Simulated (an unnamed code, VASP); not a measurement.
# One calculation of TiN, two programs

```
Ti N
1.0
     0.00000    2.08589    2.08589
     2.08589    0.00000    2.08589
     2.08589    2.08589    0.00000
Ti N
1 1
Direct
  0.00000 0.00000 0.00000
  0.50000 0.50000 0.50000
```

Alike in both runs: functional LDA; k mesh 18 × 18 × 18; occupations gaussian, width 0.1 eV; no spin polarisation.

The unnamed code relaxed the structure, and its values are those at the end. VASP's run is a single point on that final structure, the one shown.

|  | VASP | unnamed code |
| --- | --- | --- |
| version | VASP 6.6.1 | unnamed code |
| potentials or method | VASP PAW LDA potentials, release 64 (Ti_sv, N) | scalar-relativistic, plane waves, PAW |
| plane-wave cutoff (eV) | 600 | 420 |
| valence electrons in the cell | 17 | 17 |

The unnamed code gave:

```
gap on the k mesh at the Fermi level (eV) : none
pressure (GPa)                            : 0.0
```

Problem. What did VASP give for the same quantities?

Solution. gap on the k mesh at the Fermi level (eV): none; pressure (GPa): 1.0.

The unnamed code warns that its potentials were made for another functional, while VASP's fit it. LDA's correlation is that of Perdew and Zunger in VASP and of Perdew and Wang (1992) in the unnamed code. A gap of «none» marks a metal or a gap that the smearing closes.

Time and hardware:

- unnamed code: 3.1 s of wall time on 6 threads of an Arm Neoverse V1, started by `dft run input.yaml --threads 6 --pin off --max-ram 17408MiB --backend cpu --events-out ev --progress --plain --runs-dir out`.

Each time is that of a single run on a host shared with other jobs, which can slow it. The unnamed code's time covers its whole relaxation, of 4 steps. The unnamed code was a development build.
